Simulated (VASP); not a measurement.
# GaSb (Imm2) in VASP: relaxation of the atoms with PBEsol

Aim: the relaxation of the atoms of GaSb with PBEsol.

All numbers are computed with VASP 6.6.1; they aren't measurements. Logs are shortened: lines on timing, memory, paths and dates and some standing lists are left out, and cuts for length are marked.

## (1) The cell of the first run

The structure is orthorhombic, space group Imm2 (No. 44). Conventional cell: a = 4.320 Å, b = 4.365 Å, c = 6.087 Å, α = 90.00°, β = 90.00°, γ = 90.00°. Ga (site symmetry mm2) has 4 Sb at 2.65 Å within 3.5 Å. Within 3.5 Å of Sb (site symmetry mm2) lie 4 Ga at 2.65 Å.

## (2) Relaxation of the atoms, PBEsol (strained cell)

The input, INCAR:

```
SYSTEM = GaSb
  PREC = Accurate
  ENCUT = 450
  EDIFF = 1E-7
  ISMEAR = 0
  SIGMA = 0.1
  LREAL = .FALSE.
  LASPH = .TRUE.
  NELM = 120
  ALGO = Normal
  ISIF = 2
  LWAVE = .FALSE.
  LCHARG = .FALSE.
  GGA = PS
  IBRION = 2
  NSW = 60
  EDIFFG = -0.002
  GGA_COMPAT = .FALSE.
  NELMIN = 4
```

The input, KPOINTS:

```
regular mesh
0
G
  10 10 10
  0 0 0
```

The input, POSCAR:

```
GaSb
1.0
    0.0160483199      3.0704055356      3.0434687115
    3.0704055356      0.0160483199      3.0434687115
    3.0864538554      3.0864538554      0.0000000000
Ga Sb
1 1
Direct
    0.0008511338      0.0008511338     -0.0008511338
    0.2491488662      0.2491488662      0.2508511338
```

Potentials or basis: VASP PAW PBE potentials, release 64 (Ga_d, Sb).

Command:

```
$ cat potpaw_PBE.64/Ga_d/POTCAR potpaw_PBE.64/Sb/POTCAR > POTCAR
$ mpirun -np 1 vasp_std > vasp.out
```

OUTCAR:

```text
SYSTEM = GaSb
   PREC = Accurate
   ENCUT = 450
   EDIFF = 1E-7
   ISMEAR = 0
   LREAL = .FALSE.
   LASPH = .TRUE.
   NELM = 120
   ISIF = 2
   GGA = PS
   IBRION = 2
   NSW = 60
   EDIFFG = -0.002
   NELMIN = 4

 ion  position               nearest neighbor table
   1  0.001  0.001  0.999-   2 2.65   2 2.65   2 2.65   2 2.65
   2  0.249  0.249  0.251-   1 2.65   1 2.65   1 2.65   1 2.65

  LATTYP: Found a body centered orthorhombic cell.
 ALAT       =     4.3195133988
 B/A-ratio  =     1.0105084761
 C/A-ratio  =     1.4091720203

  Lattice vectors:

 A1 = (   3.0704055355,   0.0160483198,  -3.0434687115)
 A2 = (  -3.0704055356,  -0.0160483199,  -3.0434687115)
 A3 = (   0.0160483199,   3.0704055356,   3.0434687115)

Analysis of symmetry for initial positions (statically):
=====================================================================
 Subroutine PRICEL returns:
 Original cell was already a primitive cell.

 Routine SETGRP: Setting up the symmetry group for a
 body centered orthorhombic supercell.

 Subroutine GETGRP returns: Found  4 space group operations
 (whereof  4 operations were pure point group operations)
 out of a pool of  8 trial point group operations.

The static configuration has the point symmetry C_2v.

Analysis of symmetry for dynamics (positions and initial velocities):
=====================================================================
 Subroutine PRICEL returns:
 Original cell was already a primitive cell.

 Routine SETGRP: Setting up the symmetry group for a
 body centered orthorhombic supercell.

 Subroutine GETGRP returns: Found  4 space group operations
 (whereof  4 operations were pure point group operations)
 out of a pool of  8 trial point group operations.

The dynamic configuration has the point symmetry C_2v.

 Subroutine INISYM returns: Found  4 space group operations
 (whereof  4 operations are pure point group operations),
 and found     1 'primitive' translations

----------------------------------------------------------------------------------------

                                     Primitive cell

  volume of cell :      57.3824

  direct lattice vectors                    reciprocal lattice vectors
     0.016048320  3.070405536  3.043468712    -0.163700564  0.163700564  0.164286230
     3.070405536  0.016048320  3.043468712     0.163700564 -0.163700564  0.164286230
     3.086453855  3.086453855  0.000000000     0.161998210  0.161998210 -0.164286230

  length of vectors
     4.323233686  4.323233686  4.364904902     0.283876232  0.283876232  0.281916309

  position of ions in fractional coordinates (direct lattice)
     0.000851134  0.000851134  0.999148866
     0.249148866  0.249148866  0.250851134

  ion indices of the primitive-cell ions
   primitive index   ion index
                 1           1
                 2           2

----------------------------------------------------------------------------------------

 KPOINTS: regular mesh

Automatic generation of k-mesh.
 Grid dimensions read from file:
 generate k-points for:   10   10   10

 Generating k-lattice:

  Cartesian coordinates                     Fractional coordinates (reciprocal lattice)
    -0.016370056  0.016370056  0.016428623     0.100000000  0.000000000  0.000000000
[... 65 lines left out ...]
   ISIF   =      2    stress and relaxation
   ISYM   =      2    0-nonsym 1-usesym 2-fastsym
   POTIM  = 0.5000    time-step for ionic-motion
   TEBEG  =    0.0;   TEEND  =   0.0 temperature during run
   PSTRESS=    0.0 pullay stress
   NELECT =      18.0000    total number of electrons
   NUPDOWN=      -1.0000    fix difference up-down
   EMIN   =  10.00;   EMAX   =-10.00  energy-range for DOS
   EFERMI =   0.00;   METHOD = LEGACY
   ISMEAR =     0;   SIGMA  =   0.10  broadening in eV -4-tet -1-fermi 0-gaus
   EFERMI_NEDOS =   21; number of points for ismear=-14 and -15
   IALGO  =     38    algorithm
   IMIX   =      4    mixing-type and parameters
     AMIX     =   0.40;   BMIX     =  1.00
     AMIX_MAG =   1.60;   BMIX_MAG =  1.00
  volume/ion in A,a.u.               =      28.69       193.62
  Fermi-wavevector in a.u.,A,eV,Ry     =   1.112345  2.102027 16.834644  1.237311
  Thomas-Fermi vector in A             =   2.248918
   LORBIT       =      0    0 simple, 1 ext, 2 COOP (PROOUT), +10 PAW based schemes
   GGA     = PS    functional components
   LHFCALC =     F    Hartree Fock is set to
   AEXX    =    0.0000 exact exchange contribution
   IVDW    =     0    specifies the selected vdW correction
   LEPSILON=     F    determine dielectric tensor
   LRPA    =     F    only Hartree local field effects (RPA)
 conjugate gradient relaxation of ions
 non-spin polarized calculation
 Gauss-broadening in eV      SIGMA  =   0.10
  energy-cutoff  :      450.00
  volume of cell :       57.38
 maximum number of plane-waves:      1269
 NGX is ok and might be reduce to    30
   NGX = 15   NGY = 15   NGZ = 15

--------------------------------------- Ionic step        1  -------------------------------------------

 number of electron      18.0000005 magnetization

 Free energy of the ion-electron system (eV)
  ---------------------------------------------------
  ext. energy  EPLUGINS =         0.00000000
  ---------------------------------------------------
  free energy    TOTEN  =        -8.15179761 eV

  energy without entropy =       -8.15163165  energy(sigma->0) =       -8.15171463

------------------------ aborting loop because EDIFF is reached ----------------------------------------

  FORCE on cell =-STRESS in cart. coord.  units (eV):
  Direction    XX          YY          ZZ          XY          YZ          ZX
  --------------------------------------------------------------------------------------
  -------------------------------------------------------------------------------------
  Total       -0.1332529     -0.1332529      0.0005312     -0.1368381      0.0000000      0.0000000
  in kB       -3.7205644     -3.7205644      0.0148319     -3.8206682      0.0000000      0.0000000
  external PRESSURE =      -2.4754323 kB  Pullay stress =       0.0000000 kB

 VOLUME and BASIS-vectors are now :
 -----------------------------------------------------------------------------
  energy-cutoff  :      450.00
  volume of cell :       57.38
      direct lattice vectors                 reciprocal lattice vectors
     0.016048320  3.070405536  3.043468712    -0.163700564  0.163700564  0.164286230
     3.070405536  0.016048320  3.043468712     0.163700564 -0.163700564  0.164286230
     3.086453855  3.086453855  0.000000000     0.161998210  0.161998210 -0.164286230

 POSITION                                       TOTAL-FORCE (eV/Angst)
 -----------------------------------------------------------------------------------
      3.08645      3.08645      0.00518        -0.000000     -0.000000     -0.007055
      1.54323      1.54323      1.51655         0.000000      0.000000      0.007055
 -----------------------------------------------------------------------------------
    total drift:                                0.000002      0.000002     -0.000340

  FREE ENERGIE OF THE ION-ELECTRON SYSTEM (eV)
  ---------------------------------------------------
  free  energy   TOTEN  =        -8.1517976120 eV

  energy  without entropy=       -8.1516316526  energy(sigma->0) =       -8.15171463

--------------------------------------- Ionic step        2  -------------------------------------------

 number of electron      18.0000005 magnetization

 Free energy of the ion-electron system (eV)
  ---------------------------------------------------
  ext. energy  EPLUGINS =         0.00000000
  ---------------------------------------------------
  free energy    TOTEN  =        -8.15180077 eV

  energy without entropy =       -8.15163426  energy(sigma->0) =       -8.15171752

 E-fermi :   4.7579     XC(G=0):  -9.2567

 val. band max:        4.7490445100   @ k =   0.0000   0.0000   0.0000
 cond. band min:       4.9994543856   @ k =   0.5000  -0.0000   0.0000
 fundamental gap:      0.2504098756
 Fermi energy:         4.7579353168

 k-point     1 :       0.0000    0.0000    0.0000
  band No.  band energies     occupation
      1     -10.2860      2.00000
      2     -10.2859      2.00000
      3     -10.2848      2.00000
      4     -10.2362      2.00000
      5     -10.2351      2.00000
      6      -6.7805      2.00000
      7       4.6496      1.87460
      8       4.6682      1.79548
      9       4.7312      1.29451
     10       4.7490      1.10006
     11       7.4322      0.00000
     12       7.4516      0.00000
     13       7.5170      0.00000
[... 354 lines left out ...]
  band No.  band energies     occupation
      1     -10.3219      2.00000
      2     -10.2675      2.00000
      3     -10.2665      2.00000
      4     -10.2449      2.00000
      5     -10.2319      2.00000
      6      -5.1588      2.00000
      7      -0.8647      2.00000
      8       2.2192      2.00000
      9       2.4357      2.00000
     10       5.8098      0.00000
     11       6.9532      0.00000
     12      10.8483      0.00000
     13      11.3697      0.00000

 [... further k-points ...]

------------------------ aborting loop because EDIFF is reached ----------------------------------------

  FORCE on cell =-STRESS in cart. coord.  units (eV):
  Direction    XX          YY          ZZ          XY          YZ          ZX
  --------------------------------------------------------------------------------------
  -------------------------------------------------------------------------------------
  Total       -0.1333529     -0.1333529      0.0004723     -0.1414819      0.0000000      0.0000000
  in kB       -3.7233550     -3.7233550      0.0131859     -3.9503279      0.0000000      0.0000000
  external PRESSURE =      -2.4778414 kB  Pullay stress =       0.0000000 kB

 VOLUME and BASIS-vectors are now :
 -----------------------------------------------------------------------------
  energy-cutoff  :      450.00
  volume of cell :       57.38
      direct lattice vectors                 reciprocal lattice vectors
     0.016048320  3.070405536  3.043468712    -0.163700564  0.163700564  0.164286230
     3.070405536  0.016048320  3.043468712     0.163700564 -0.163700564  0.164286230
     3.086453855  3.086453855  0.000000000     0.161998210  0.161998210 -0.164286230

 POSITION                                       TOTAL-FORCE (eV/Angst)
 -----------------------------------------------------------------------------------
      3.08645      3.08645      0.00484        -0.000000     -0.000000     -0.001648
      1.54323      1.54323      1.51689         0.000000      0.000000      0.001648
 -----------------------------------------------------------------------------------
    total drift:                                0.000002      0.000002     -0.000145

  FREE ENERGIE OF THE ION-ELECTRON SYSTEM (eV)
  ---------------------------------------------------
  free  energy   TOTEN  =        -8.1518007698 eV

  energy  without entropy=       -8.1516342625  energy(sigma->0) =       -8.15171752

 reached required accuracy - stopping structural energy minimisation
```

Wall time 2.1 min (1 thread of Intel Xeon Platinum 8488C (Sapphire Rapids), shared host); peak memory 0.26 GiB.

What came out:

| Item | Value |
| --- | --- |
| Free energy | -8.1518 eV |
| Energy gained by relaxing | 0.0 meV/atom |
| Ionic steps | 2 |
| Pressure after relaxing | -0.2 GPa |

Stress tensor (GPa, compression positive):
```
-0.37 -0.40  0.00
-0.40 -0.37  0.00
 0.00  0.00  0.00
```

Final structure:
```
Ga Sb
1.0
     0.01605    3.07041    3.04347
     3.07041    0.01605    3.04347
     3.08645    3.08645    0.00000
Ga Sb
1 1
Direct
  0.00080 0.00080 0.99920
  0.24920 0.24920 0.25080
```

Caveat: the cell differs from its parent crystal (strained cell); the PAW data sets were made with another functional, which shifts forces and pressure a little; spin-orbit coupling is left out, which moves the levels of the heavy elements.
